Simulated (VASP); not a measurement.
# Ba (Pm-3m) in VASP: notebook

Ba is run at these levels: PBE; tasks: electric field gradients.

Everything below comes from runs of VASP 6.6.1. Logs are shortened: lines on timing, memory, paths and dates and some standing lists are left out, and cuts for length are marked.

### Step 1. The cell of the first run

The structure is cubic, space group Pm-3m (No. 221). Conventional cell: a = 3.883 Å, b = 3.883 Å, c = 3.883 Å, α = 90.00°, β = 90.00°, γ = 90.00°. Ba (site symmetry m-3m) has 6 Ba at 3.88 Å within 5.1 Å.

This isn't the form of Ba at room conditions, which is bcc.

### Step 2. Electric field gradients, PBE (58.56 Å³/atom)

Contents of INCAR:

```
SYSTEM = Ba
PREC = Accurate
ENCUT = 520
EDIFF = 1E-8
ISMEAR = -1
SIGMA = 0.05
LREAL = .FALSE.
LASPH = .TRUE.
NELM = 80
ALGO = Normal
ISIF = 2
LWAVE = .FALSE.
LCHARG = .FALSE.
GGA = PE
LEFG = .TRUE.
NBANDS = 11
```

Contents of KPOINTS:

```
regular mesh
0
G
  13 13 13
  0 0 0
```

Contents of POSCAR:

```
Ba
1.0
    3.8832030300      0.0000000000      0.0000000000
    0.0000000000      3.8832030300      0.0000000000
    0.0000000000      0.0000000000      3.8832030300
Ba
1
Direct
    0.0000000000      0.0000000000      0.0000000000
```

Potentials or basis: VASP PAW PBE potentials, release 64 (Ba_sv).

Started as:

```sh
> cat potpaw_PBE.64/Ba_sv/POTCAR > POTCAR
> mpirun -np 1 vasp_std > vasp.out
```

OUTCAR:

```text
SYSTEM = Ba
   PREC = Accurate
   ENCUT = 520
   EDIFF = 1E-8
   ISMEAR = -1
   LREAL = .FALSE.
   LASPH = .TRUE.
   NELM = 80
   ISIF = 2
   GGA = PE

 ion  position               nearest neighbor table
   1  0.000  0.000  0.000-

  LATTYP: Found a simple cubic cell.
 ALAT       =     3.8832030300

  Lattice vectors:

 A1 = (   3.8832030300,   0.0000000000,   0.0000000000)
 A2 = (   0.0000000000,   3.8832030300,   0.0000000000)
 A3 = (   0.0000000000,   0.0000000000,   3.8832030300)

Analysis of symmetry for initial positions (statically):
=====================================================================
 Subroutine PRICEL returns:
 Original cell was already a primitive cell.

 Routine SETGRP: Setting up the symmetry group for a
 simple cubic supercell.

 Subroutine GETGRP returns: Found 48 space group operations
 (whereof 48 operations were pure point group operations)
 out of a pool of 48 trial point group operations.

The static configuration has the point symmetry O_h .

Analysis of symmetry for dynamics (positions and initial velocities):
=====================================================================
 Subroutine PRICEL returns:
 Original cell was already a primitive cell.

 Routine SETGRP: Setting up the symmetry group for a
 simple cubic supercell.

 Subroutine GETGRP returns: Found 48 space group operations
 (whereof 48 operations were pure point group operations)
 out of a pool of 48 trial point group operations.

The dynamic configuration has the point symmetry O_h .

 Subroutine INISYM returns: Found 48 space group operations
 (whereof 48 operations are pure point group operations),
 and found     1 'primitive' translations

----------------------------------------------------------------------------------------

                                     Primitive cell

  volume of cell :      58.5559

  direct lattice vectors                    reciprocal lattice vectors
     3.883203030  0.000000000  0.000000000     0.257519371  0.000000000  0.000000000
     0.000000000  3.883203030  0.000000000     0.000000000  0.257519371  0.000000000
     0.000000000  0.000000000  3.883203030     0.000000000  0.000000000  0.257519371

  length of vectors
     3.883203030  3.883203030  3.883203030     0.257519371  0.257519371  0.257519371

  position of ions in fractional coordinates (direct lattice)
     0.000000000  0.000000000  0.000000000

  ion indices of the primitive-cell ions
   primitive index   ion index
                 1           1

----------------------------------------------------------------------------------------

 KPOINTS: regular mesh

Automatic generation of k-mesh.
 Grid dimensions read from file:
 generate k-points for:   13   13   13

 Generating k-lattice:

  Cartesian coordinates                     Fractional coordinates (reciprocal lattice)
     0.019809182  0.000000000  0.000000000     0.076923077  0.000000000  0.000000000
     0.000000000  0.019809182  0.000000000     0.000000000  0.076923077  0.000000000
     0.000000000  0.000000000  0.019809182     0.000000000  0.000000000  0.076923077

  Length of vectors
     0.019809182  0.019809182  0.019809182

  Shift w.r.t. Gamma in fractional coordinates (k-lattice)
     0.000000000  0.000000000  0.000000000

 Subroutine IBZKPT returns following result:
 ===========================================

 Found     84 irreducible k-points:

 Following reciprocal coordinates:
            Coordinates               Weight
  0.000000  0.000000  0.000000      1.000000
  0.076923  0.000000  0.000000      6.000000
  0.153846  0.000000  0.000000      6.000000
  0.230769  0.000000  0.000000      6.000000
  0.307692  0.000000  0.000000      6.000000
  0.384615  0.000000  0.000000      6.000000
[... 16 lines left out ...]
  0.307692  0.307692  0.000000     12.000000
  0.384615  0.307692  0.000000     24.000000
 [... further k-points ...]
   k-points           NKPTS =     84   k-points in BZ     NKDIM =     84   number of bands    NBANDS=     11
   number of dos      NEDOS =    301   number of ions     NIONS =      1
   total plane-waves  NPLWV =  27000
   dimension x,y,z NGX =    30 NGY =   30 NGZ =   30
   dimension x,y,z NGXF=    60 NGYF=   60 NGZF=   60
   ions per type =               1
   NGX,Y,Z   is equivalent  to a cutoff of  12.84, 12.84, 12.84 a.u.
   NGXF,Y,Z  is equivalent  to a cutoff of  25.69, 25.69, 25.69 a.u.
 SYSTEM =  Ba
   PREC   = accura    normal or accurate (medium, high low for compatibility)
   ISTART =      0    job   : 0-new  1-cont  2-samecut
   ICHARG =      2    charge: 1-file 2-atom 10-const
   ISPIN  =      1    spin polarized calculation?
   LNONCOLLINEAR =      F non collinear calculations
   LSORBIT =      F    spin-orbit coupling
   LASPH  =      T    aspherical Exc in radial PAW
   ENCUT  =  520.0 eV  38.22 Ry    6.18 a.u.   7.22  7.22  7.22*2*pi/ulx,y,z
   NELM   =     80;   NELMIN=  2; NELMDL= -5     # of ELM steps
   EDIFF  = 0.1E-07   stopping-criterion for ELM
   LREAL  =      F    real-space projection
   EDIFFG = 0.1E-06   stopping-criterion for IOM
   NSW    =      0    number of steps for IOM
   IBRION =     -1    ionic relax: 0-MD 1-quasi-New 2-CG
   NFREE  =      0    steps in history (QN), initial steepest desc. (CG)
   ISIF   =      2    stress and relaxation
   ISYM   =      2    0-nonsym 1-usesym 2-fastsym
   POTIM  = 0.5000    time-step for ionic-motion
   TEBEG  =    0.0;   TEEND  =   0.0 temperature during run
   PSTRESS=    0.0 pullay stress
   NELECT =      10.0000    total number of electrons
   NUPDOWN=      -1.0000    fix difference up-down
   EMIN   =  10.00;   EMAX   =-10.00  energy-range for DOS
   EFERMI =   0.00;   METHOD = LEGACY
   ISMEAR =    -1;   SIGMA  =   0.05  broadening in eV -4-tet -1-fermi 0-gaus
   EFERMI_NEDOS =   21; number of points for ismear=-14 and -15
   IALGO  =     38    algorithm
   IMIX   =      4    mixing-type and parameters
     AMIX     =   0.40;   BMIX     =  1.00
     AMIX_MAG =   1.60;   BMIX_MAG =  1.00
  volume/ion in A,a.u.               =      58.56       395.15
  Fermi-wavevector in a.u.,A,eV,Ry     =   0.908276  1.716394 11.224346  0.824966
  Thomas-Fermi vector in A             =   2.032184
   LORBIT       =      0    0 simple, 1 ext, 2 COOP (PROOUT), +10 PAW based schemes
   GGA     = PE    functional components
   LHFCALC =     F    Hartree Fock is set to
   AEXX    =    0.0000 exact exchange contribution
   IVDW    =     0    specifies the selected vdW correction
   LEPSILON=     F    determine dielectric tensor
   LRPA    =     F    only Hartree local field effects (RPA)
 non-spin polarized calculation
  energy-cutoff  :      520.00
  volume of cell :       58.56
 maximum number of plane-waves:      1596
 NGX is ok and might be reduce to    30
   NGX = 15   NGY = 15   NGZ = 15

 number of electron      10.0000002 magnetization

 Free energy of the ion-electron system (eV)
  ---------------------------------------------------
  ext. energy  EPLUGINS =         0.00000000
  ---------------------------------------------------
  free energy    TOTEN  =        -1.59512355 eV

  energy without entropy =       -1.59036034  energy(sigma->0) =       -1.59274195

 E-fermi :   1.8139     XC(G=0):  -7.6309

 val. band max:        1.8093146613   @ k =   0.4615   0.1538   0.1538
 cond. band min:       1.8350241799   @ k =   0.0000   0.0000   0.0000
 fundamental gap:      0.0257095186
 Fermi energy:         1.8139493538

 k-point     1 :       0.0000    0.0000    0.0000
  band No.  band energies     occupation
      1     -27.2886      2.00000
      2     -12.0750      2.00000
      3     -12.0750      2.00000
      4     -12.0750      2.00000
      5      -0.7628      2.00000
      6       1.8350      0.79232
      7       1.8350      0.79232
      8       6.9256      0.00000
      9       6.9256      0.00000
     10       6.9256      0.00000
     11       9.7166      0.00000

 k-point     2 :       0.0769    0.0000    0.0000
  band No.  band energies     occupation
      1     -27.2845      2.00000
      2     -12.1268      2.00000
      3     -12.0706      2.00000
      4     -12.0706      2.00000
      5      -0.6678      2.00000
      6       1.8643      0.53529
      7       1.9365      0.15887
      8       6.6680      0.00000
      9       6.6680      0.00000
     10       6.9406      0.00000
     11       9.2880      0.00000

 k-point     3 :       0.1538    0.0000    0.0000
  band No.  band energies     occupation
      1     -27.2732      2.00000
      2     -12.2667      2.00000
      3     -12.0585      2.00000
      4     -12.0585      2.00000
      5      -0.4069      2.00000
      6       1.9480      0.12813
      7       2.2211      0.00058
      8       6.1223      0.00000
      9       6.1223      0.00000
     10       6.9828      0.00000
     11       8.5100      0.00000

 k-point     4 :       0.2308    0.0000    0.0000
  band No.  band energies     occupation
      1     -27.2572      2.00000
      2     -12.4553      2.00000
      3     -12.0412      2.00000
      4     -12.0412      2.00000
      5      -0.0347      2.00000
      6       2.0736      0.01104
      7       2.6037      0.00000
      8       5.5522      0.00000
      9       5.5522      0.00000
     10       7.0439      0.00000
     11       7.8779      0.00000

 k-point     5 :       0.3077    0.0000    0.0000
  band No.  band energies     occupation
      1     -27.2401      2.00000
      2     -12.6459      2.00000
      3     -12.0227      2.00000
      4     -12.0227      2.00000
      5       0.3920      2.00000
      6       2.2184      0.00061
      7       2.8921      0.00000
      8       5.0729      0.00000
      9       5.0729      0.00000
     10       7.1109      0.00000
     11       7.6826      0.00000
[... 211 lines left out ...]
 k-point    21 :       0.3846    0.2308    0.0000
  band No.  band energies     occupation
      1     -27.1954      2.00000
      2     -12.7466      2.00000
      3     -12.3679      2.00000
      4     -11.9752      2.00000
      5       1.3111      1.99991
      6       2.1900      0.00108
      7       3.4389      0.00000
      8       4.7192      0.00000
      9       4.9359      0.00000
     10       5.9808      0.00000
     11       8.3979      0.00000

 k-point    22 :       0.4615    0.2308    0.0000
  band No.  band energies     occupation
      1     -27.1874      2.00000
      2     -12.8278      2.00000
      3     -12.3567      2.00000
      4     -11.9667      2.00000
      5       1.5951      1.97517
      6       1.9669      0.08975
      7       3.4344      0.00000
      8       4.7696      0.00000
      9       4.9165      0.00000
     10       6.0279      0.00000
     11       8.7101      0.00000

 k-point    23 :       0.3077    0.3077    0.0000
  band No.  band energies     occupation
      1     -27.1927      2.00000
      2     -12.5838      2.00000
      3     -12.5601      2.00000
      4     -11.9725      2.00000
      5       1.1826      1.99999
      6       2.2143      0.00067
      7       4.0647      0.00000
      8       4.3185      0.00000
      9       5.2723      0.00000
     10       5.5395      0.00000
     11       8.4551      0.00000

 k-point    24 :       0.3846    0.3077    0.0000
  band No.  band energies     occupation
      1     -27.1788      2.00000
      2     -12.7188      2.00000
      3     -12.5496      2.00000
      4     -11.9577      2.00000
      5       1.2535      1.99997
      6       2.1624      0.00188
      7       4.1903      0.00000
      8       4.8005      0.00000
      9       5.0530      0.00000
     10       5.5280      0.00000
     11       8.3873      0.00000

 [... further k-points ...]
[... 5 lines left out ...]
  --------------------------------------------------------------------------------------
  -------------------------------------------------------------------------------------
  Total        0.2068279      0.2068279      0.2068279      0.0000000     -0.0000000      0.0000000
  in kB        5.6591279      5.6591279      5.6591279      0.0000000     -0.0000000      0.0000000
  external PRESSURE =       5.6591279 kB  Pullay stress =       0.0000000 kB

 VOLUME and BASIS-vectors are now :
 -----------------------------------------------------------------------------
  energy-cutoff  :      520.00
  volume of cell :       58.56
      direct lattice vectors                 reciprocal lattice vectors
     3.883203030  0.000000000  0.000000000     0.257519371  0.000000000  0.000000000
     0.000000000  3.883203030  0.000000000     0.000000000  0.257519371  0.000000000
     0.000000000  0.000000000  3.883203030     0.000000000  0.000000000  0.257519371

 POSITION                                       TOTAL-FORCE (eV/Angst)
 -----------------------------------------------------------------------------------
      0.00000      0.00000      0.00000         0.000000      0.000000      0.000000
 -----------------------------------------------------------------------------------
    total drift:                                0.000000      0.000000     -0.000000

  FREE ENERGIE OF THE ION-ELECTRON SYSTEM (eV)
  ---------------------------------------------------
  free  energy   TOTEN  =        -1.5951235547 eV

  energy  without entropy=       -1.5903603404  energy(sigma->0) =       -1.59274195

 Electric field gradients (V/A^2)
---------------------------------------------------------------------
 ion       V_xx      V_yy      V_zz      V_xy      V_xz      V_yz
---------------------------------------------------------------------
   1      -0.000    -0.000    -0.000     0.000    -0.000     0.000
---------------------------------------------------------------------

 Electric field gradients after diagonalization (V/A^2)
 (convention: |V_zz| > |V_xx| > |V_yy|)
----------------------------------------------------------------------
 ion       V_xx      V_yy      V_zz     asymmetry (V_yy - V_xx)/ V_zz
----------------------------------------------------------------------
   1      -0.000    -0.000    -0.000      -0.575
----------------------------------------------------------------------

           NMR quadrupolar parameters

 Cq : quadrupolar parameter    Cq=e*Q*V_zz/h
 eta: asymmetry parameters     (V_yy - V_xx)/ V_zz
 Q  : nuclear electric quadrupole moment in mb (millibarn)
----------------------------------------------------------------------
 ion       Cq(MHz)       eta       Q (mb)
----------------------------------------------------------------------
   1      -0.000      -0.575       1.000
----------------------------------------------------------------------
```

Run time: 42 s. Hardware: 1 thread of Intel Xeon Platinum 8259CL at 2.50GHz (Skylake/Cascade Lake), shared host; peak memory 0.2 GiB.

Results:

| Property | Result |
| --- | --- |
| Free energy | -1.5951 eV |
| Pressure | 0.6 GPa |
| Band gap on the k mesh | zero (bands 5 and 6 overlap by 0.03 eV) |
| Largest electric field gradient by atom | zero within the noise of the run |

Caveat: spin-orbit coupling is left out, which moves the levels of the heavy elements.

### Step 3. Electric field gradients, PBE (60.10 Å³/atom)

This run uses another cell than the first one, of 60.10 Å³/atom.

Contents of INCAR:

```
  PREC = Accurate
  ENCUT = 520
  EDIFF = 1E-8
  ISMEAR = -1
  SIGMA = 0.05
  LREAL = False
  LASPH = True
  NELM = 60
  ALGO = Normal
  ISIF = 2
  LWAVE = False
  LCHARG = False
  GGA = PE
  LEFG = True
  NBANDS = 11
```

Contents of KPOINTS:

```
Automatic mesh
0
Gamma
  13 13 13
```

Contents of POSCAR:

```
Ba
1.0
    3.9169717078      0.0000000000      0.0000000000
    0.0000000000      3.9169717078      0.0000000000
    0.0000000000      0.0000000000      3.9169717078
Ba
1
Direct
    0.0000000000      0.0000000000      0.0000000000
```

Potentials or basis: VASP PAW PBE potentials, release 64 (Ba_sv).

Started as:

```sh
> cat potpaw_PBE.64/Ba_sv/POTCAR > POTCAR
> mpirun -np 1 vasp_std > vasp.out
```

OUTCAR:

```text
PREC = Accurate
   ENCUT = 520
   EDIFF = 1E-8
   ISMEAR = -1
   LREAL = False
   LASPH = True
   NELM = 60
   ISIF = 2
   GGA = PE

 ion  position               nearest neighbor table
   1  0.000  0.000  0.000-

  LATTYP: Found a simple cubic cell.
 ALAT       =     3.9169717078

  Lattice vectors:

 A1 = (   3.9169717078,   0.0000000000,   0.0000000000)
 A2 = (   0.0000000000,   3.9169717078,   0.0000000000)
 A3 = (   0.0000000000,   0.0000000000,   3.9169717078)

Analysis of symmetry for initial positions (statically):
=====================================================================
 Subroutine PRICEL returns:
 Original cell was already a primitive cell.

 Routine SETGRP: Setting up the symmetry group for a
 simple cubic supercell.

[... 516 lines left out ...]
  in kB        3.2622281      3.2622281      3.2622281      0.0000000     -0.0000000      0.0000000
  external PRESSURE =       3.2622281 kB  Pullay stress =       0.0000000 kB

 VOLUME and BASIS-vectors are now :
 -----------------------------------------------------------------------------
  energy-cutoff  :      520.00
  volume of cell :       60.10
      direct lattice vectors                 reciprocal lattice vectors
     3.916971708  0.000000000  0.000000000     0.255299266  0.000000000  0.000000000
     0.000000000  3.916971708  0.000000000     0.000000000  0.255299266  0.000000000
     0.000000000  0.000000000  3.916971708     0.000000000  0.000000000  0.255299266

 POSITION                                       TOTAL-FORCE (eV/Angst)
 -----------------------------------------------------------------------------------
      0.00000      0.00000      0.00000         0.000000      0.000000      0.000000
 -----------------------------------------------------------------------------------
    total drift:                                0.000000      0.000000     -0.000000

  FREE ENERGIE OF THE ION-ELECTRON SYSTEM (eV)
  ---------------------------------------------------
  free  energy   TOTEN  =        -1.5994161513 eV

  energy  without entropy=       -1.5946994285  energy(sigma->0) =       -1.59705779

 Electric field gradients (V/A^2)
---------------------------------------------------------------------
 ion       V_xx      V_yy      V_zz      V_xy      V_xz      V_yz
---------------------------------------------------------------------
   1      -0.000    -0.000    -0.000    -0.000    -0.000     0.000
---------------------------------------------------------------------

 Electric field gradients after diagonalization (V/A^2)
 (convention: |V_zz| > |V_xx| > |V_yy|)
----------------------------------------------------------------------
 ion       V_xx      V_yy      V_zz     asymmetry (V_yy - V_xx)/ V_zz
----------------------------------------------------------------------
   1      -0.000    -0.000    -0.000      -0.730
----------------------------------------------------------------------

           NMR quadrupolar parameters

 Cq : quadrupolar parameter    Cq=e*Q*V_zz/h
 eta: asymmetry parameters     (V_yy - V_xx)/ V_zz
 Q  : nuclear electric quadrupole moment in mb (millibarn)
----------------------------------------------------------------------
 ion       Cq(MHz)       eta       Q (mb)
----------------------------------------------------------------------
   1      -0.000      -0.730       1.000
----------------------------------------------------------------------
```

stdout:

```text
POSCAR found type information on POSCAR Ba
 POSCAR found :  1 types and       1 ions
 scaLAPACK will be used
 LDA part: xc-table for (Slater+PW92), standard interpolation
 POSCAR, INCAR and KPOINTS ok, starting setup
 FFT: planning ... GRIDC
 FFT: planning ... GRID_SOFT
 FFT: planning ... GRID
 WAVECAR not read
 entering main loop
ion   1
```

Run time: 39 s. Hardware: 1 thread of Intel Xeon Platinum 8259CL at 2.50GHz (Skylake/Cascade Lake), shared host; peak memory 0.2 GiB.

What came out:

* Free energy: -1.5994 eV
* Pressure: 0.3 GPa
* Largest electric field gradient by atom: zero within the noise of the run

Caveat: spin-orbit coupling is left out, which moves the levels of the heavy elements.

(Continued in part 2 of 3.)
